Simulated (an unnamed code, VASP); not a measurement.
One calculation of MoS2, two programs

INCAR

```
SYSTEM = MoS2
PREC     = Accurate       ! precision mode
ENCUT    = 520            ! plane-wave cutoff, eV
EDIFF    = 1E-7           ! SCF threshold, eV
ISMEAR   = -1             ! smearing method
SIGMA    = 0.15           ! smearing width, eV
LREAL    = .False.        ! projectors in reciprocal space
LASPH    = .True.         ! aspherical terms in the spheres
NELM     = 80             ! most SCF steps
ALGO     = Normal         ! electronic algorithm
ISIF     = 2              ! what is computed and relaxed
LWAVE    = .False.        ! write WAVECAR
LCHARG   = .False.        ! write CHGCAR
GGA      = PS             ! functional
NBANDS   = 20             ! bands
```

KPOINTS

```
Automatic mesh
0
Gamma
  11 11 11
  0 0 0
```

Contents of POSCAR:

```
MoS2
1.0
    1.5567968403      0.8988172203      6.0042939186
   -1.5567968403      0.8988172203      6.0042939186
    0.0000000000     -1.7976344407      6.0042939186
Mo S
1 2
Direct
    0.0000000000      0.0000000000      0.0000000000
    0.7500000000      0.7500000000      0.7500000000
    0.2500000000      0.2500000000      0.2500000000
```

Input for the unnamed code:

```yaml
crystal:
  lattice:
    - [1.5567968402933796, 0.8988172203338484, 6.004293918639858]
    - [-1.5567968402933796, 0.8988172203338484, 6.004293918639858]
    - [0.0, -1.7976344406676967, 6.004293918639858]
  atoms:
    - { symbol: Mo, position: [0.0, 0.0, 0.0] }
    - { symbol: S, position: [0.75, 0.75, 0.75] }
    - { symbol: S, position: [0.25, 0.25, 0.25] }
basis:
  ecutwfc: 420.0
kpoints:
  mp_grid:
    grid: [11, 11, 11]
hamiltonian:
  xc: pbesol
scf:
  occupations:
    method: fermi_dirac
    width: 0.15
output:
  stress: true
```

Alike in both runs: task single point; functional PBEsol; k mesh 11 × 11 × 11; occupations fermi-dirac, width 0.15 eV; no spin polarisation.

|  | VASP | unnamed code |
| --- | --- | --- |
| version | VASP 6.6.1 | unnamed code |
| potentials or method | VASP PAW PBE potentials, release 64 (Mo_sv, S), cutoff 520 eV | plane waves, PAW |
| valence electrons in the cell | 26 | 26 |

|  | VASP | unnamed code | unnamed code less VASP |
| --- | --- | --- | --- |
| pressure (GPa) | 12.7 | 12.8 | +0.01 |
| traceless stress, the component that is largest in VASP (GPa) | 4.30 | 4.28 | -0.020 |

VASP's potentials were made for PBE, not for PBEsol. With one functional, cell and mesh, what is left measures potentials, basis and numerics.

Run times:

- unnamed code: 6.4 s of wall time on 1 thread of an Arm Neoverse V1.

Each time is that of a single run on a host shared with other jobs, which can slow it. A run may also have computed things that aren't shown. The unnamed code was a development build.
